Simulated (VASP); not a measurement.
Si2Ge3:

```
Si Ge
1.0
     3.02062    0.00000    0.00000
     0.00000    3.95354    0.00000
     0.00000    0.00000    8.39761
Si Ge
2 3
Cartesian
  0.0000 1.9768 3.0195
  0.0000 1.9768 5.3782
  1.5103 1.9768 0.0000
  0.0000 0.0000 6.8096
  0.0000 0.0000 1.5880
```

The cell was generated, and may not be a known phase.

| Property | Result |
| --- | --- |
| Program | VASP 6.6.1 |
| Task | relaxation of cell and atoms |
| Functional | PBE |
| Potentials or basis | VASP PAW PBE potentials, release 64 (Si, Ge_d) |
| Cutoff | 600 eV |
| k mesh | 6 × 4 × 2 |
| Occupations | gaussian, width 0.1 eV |
| Spin | no spin polarisation |

At the start: pressure 0.1 GPa; volume 20.06 Å³/atom.

**Question.** How do energy, volume and symmetry change on relaxing?

**Answer.** Over 14 steps the energy falls by 78.6 meV/atom and the volume is 19.80 Å³/atom (-1.3 %); space group Pmmm (No. 47, to 0.1 Å) before and after.

Step by step:
```csv
step,energy change (eV),largest force (eV/Å),pressure (GPa),volume (Å³)
1,0.0000,0.1636,0.13,100.29
2,-0.0760,0.2217,-0.72,100.47
3,-0.3132,0.5067,-1.32,100.50
4,-0.2958,0.2277,1.22,97.12
5,-0.3310,0.3919,-0.35,99.08
6,-0.3638,0.2641,0.38,98.13
7,-0.3682,0.1953,0.77,97.64
8,-0.3803,0.1469,-0.27,99.22
9,-0.3808,0.1611,-0.45,99.57
10,-0.3898,0.0914,-0.24,99.19
11,-0.3903,0.0557,-0.16,99.10
12,-0.3924,0.0384,0.24,98.51
13,-0.3924,0.0296,0.21,98.56
14,-0.3928,0.0172,-0.06,98.99
```

Final structure:
```
CELL_PARAMETERS angstrom
2.72930 0.00000 0.00000
0.00000 4.07960 0.00000
0.00000 0.00000 8.89061
ATOMIC_POSITIONS crystal
Si 0.00000 0.50000 0.36669
Si 0.00000 0.50000 0.63331
Ge 0.50000 0.50000 0.00000
Ge 0.00000 0.00000 0.79765
Ge 0.00000 0.00000 0.20235
```

Caveat: the k points lie up to 0.39 Å⁻¹ apart in the final cell, too coarse for converged energies and pressures of a metal.

The PBE cell relaxation behind this (5 atoms in its input) took 13 min on one MPI rank of virtual AMD Turin. Command: `mpirun -np 1 vasp_std > vasp.out`. The host was shared with other jobs.
